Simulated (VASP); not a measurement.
Input of a VASP 6.6.1 run:

INCAR

```
SYSTEM = AcSb
ALGO = Normal
EDIFF = 1E-6
ENCUT = 500
GGA = PS
GGA_COMPAT = .False.
ISIF = 2
ISMEAR = 0
LASPH = .True.
LCHARG = .False.
LMAXMIX = 6
LREAL = .False.
LWAVE = .False.
NBANDS = 15
NELM = 200
PREC = Accurate
SIGMA = 0.05
```

Contents of KPOINTS:

```
k-points
0
Gamma
  8 8 8
  0 0 0
```

POSCAR

```
AcSb
1.0
    4.0317838388      0.0000000000      0.0000000000
    0.0000000000      4.0317838388      0.0000000000
    0.0000000000      0.0000000000      4.0317838388
Ac Sb
1 1
Direct
    0.0000000000      0.0000000000      0.0000000000
    0.5297635004      0.5000000000      0.5000000000
```

Potentials or basis: VASP PAW PBE potentials, release 64 (Ac, Sb).

The run is started by

```sh
$ cat potpaw_PBE.64/Ac/POTCAR potpaw_PBE.64/Sb/POTCAR > POTCAR
$ mpirun -np 1 vasp_std > vasp.out
```

Problem. Estimate the band gap on the k mesh.

Solution. Zero (bands 8 and 9 overlap by 0.57 eV).

Problem. What does it give for the pressure?

Solution. 0.3 GPa.

Stress tensor (GPa, compression positive):
```
-0.06  0.00  0.00
 0.00  0.47  0.00
 0.00  0.00  0.47
```

Caveat: the cell differs from its parent crystal (atom 2 (Sb) moved 0.12 Å along x); the PAW data sets were made with another functional, which shifts forces and pressure a little; spin-orbit coupling is left out, which moves the levels of the heavy elements.

Timing: the PBEsol single point behind this (2 atoms in its input) needed 32 s of wall time on one MPI rank of Intel Xeon Platinum 8559C (Emerald Rapids). The host was shared with other jobs, which can slow a run.
